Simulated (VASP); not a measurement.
# Os: relaxation of cell and atoms with PBE

Os:

```
CELL_PARAMETERS angstrom
1.43279 0.82722 6.92459
-1.43279 0.82722 6.92459
0.00000 -1.65444 6.92459
ATOMIC_POSITIONS crystal
Os 0.00000 0.00000 0.00000
Os 0.22222 0.22222 0.22222
Os 0.77778 0.77778 0.77778
```

```
Program                : VASP 6.6.1
Task                   : relaxation of cell and atoms
Functional             : PBE
Potentials or basis    : VASP PAW PBE potentials, release 64 (Os)
Cutoff                 : 600 eV
k mesh                 : 9 × 9 × 9
Occupations            : gaussian, width 0.1 eV
Spin                   : no spin polarisation
Dipole correction      : no
Further INCAR settings : ALGO = Normal; EDIFF = 1e-06; IBRION = 2; EDIFFG = -0.04; NSW = 90; ISIF = 3
```

| Property | Result |
| --- | --- |
| Relaxed volume | 14.31 Å³/atom |
| Relaxed cell | a = 6.747 Å, b = 6.747 Å, c = 6.747 Å, α = 23.52°, β = 23.52°, γ = 23.52° |
| Space group after relaxing (to 0.1 Å) | R-3m (No. 166) |
| Pressure after relaxing | -0.1 GPa |
| Band gap on the k mesh | zero (bands 12 and 13 overlap by 3.43 eV) |

Forces on the atoms (eV/Å):
```
Os   0.000  0.000  0.000
Os   0.000  0.000 -0.002
Os   0.000  0.000  0.002
```

Final structure:
```
Os
1.0
     1.37493    0.79381    6.55707
    -1.37493    0.79381    6.55707
     0.00000   -1.58763    6.55707
Os
3
Direct
  0.00000 0.00000 0.00000
  0.22062 0.22062 0.22062
  0.77938 0.77938 0.77938
```

Levels at points of the mesh, in eV from the Fermi level:
| k point | band 8 | band 9 | band 10 | band 11 | band 12 | band 13 | band 14 | band 15 | band 16 |
| --- | --- | --- | --- | --- | --- | --- | --- | --- | --- |
| (0.00, 0.00, 0.00) | -3.00 | -2.97 | -2.64 | -2.58 | -2.58 | -1.16 | -1.16 | 0.91 | 0.91 |

It took 32 min on 1 thread of Intel(R) Xeon(R) Platinum 8559C (Emerald Rapids), on a shared host, peak memory 0.59 GiB.

Caveat: the highest band is partly filled, so the run has too few bands; spin-orbit coupling is left out, which moves the levels of the heavy elements.
